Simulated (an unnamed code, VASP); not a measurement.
## One calculation of Ga2O3, two programs

```
CELL_PARAMETERS angstrom
2.51618 1.45272 4.51054
-2.51618 1.45272 4.51054
0.00000 -2.90544 4.51054
ATOMIC_POSITIONS crystal
Ga 0.35591 0.35591 0.35591
Ga 0.14409 0.14409 0.14409
Ga 0.64409 0.64409 0.64409
Ga 0.85591 0.85591 0.85591
O 0.55316 0.94684 0.25000
O 0.25000 0.55316 0.94684
O 0.94684 0.25000 0.55316
O 0.44684 0.05316 0.75000
O 0.75000 0.44684 0.05316
O 0.05316 0.75000 0.44684
```

Alike in both runs: functional PBE; dispersion D3(BJ); k mesh 6 × 6 × 6; occupations gaussian, width 0.02 eV; no spin polarisation.

The unnamed code relaxed the structure, and its values are those at the end. VASP's run is a single point on that final structure, the one shown.

```csv
,VASP,unnamed code
version,VASP 6.6.1,unnamed code
potentials or method,"VASP PAW PBE potentials, release 64 (Ga_d, O)","scalar-relativistic, plane waves, PAW"
plane-wave cutoff (eV),600,420
valence electrons in the cell,88,88
```

The unnamed code gave:

| Item | Value |
| --- | --- |
| gap on the k mesh at the Fermi level (eV) | 2.58 |
| least direct gap on the mesh (eV) | 2.82 |
| pressure (GPa) | 0.0 |
| rms of the force components (eV/Å) | 0.000 |

Q: Estimate VASP's values.

A: gap on the k mesh at the Fermi level (eV): 2.56; least direct gap on the mesh (eV): 2.81; pressure (GPa): 0.7; rms of the force components (eV/Å): 0.005.

Cost of the runs:

|  | unnamed code | VASP |
| --- | --- | --- |
| wall time | 32 s | not given |
| run on | 2 threads | 1 core |
| processor | AMD EPYC 7R13 (Zen 3) | virtual AMD Turin |
| launch command | `dft run input.yaml --threads 2 --pin off --max-ram 22528MiB --backend cpu --events-out ev --progress --plain --runs-dir out` | `mpirun -np 1 vasp_std > vasp.out` |

Each run was timed once on a shared host, so it is rough. The unnamed code's time covers its whole relaxation, of 9 steps. The unnamed code was a development build. These times show the scale of the cost.
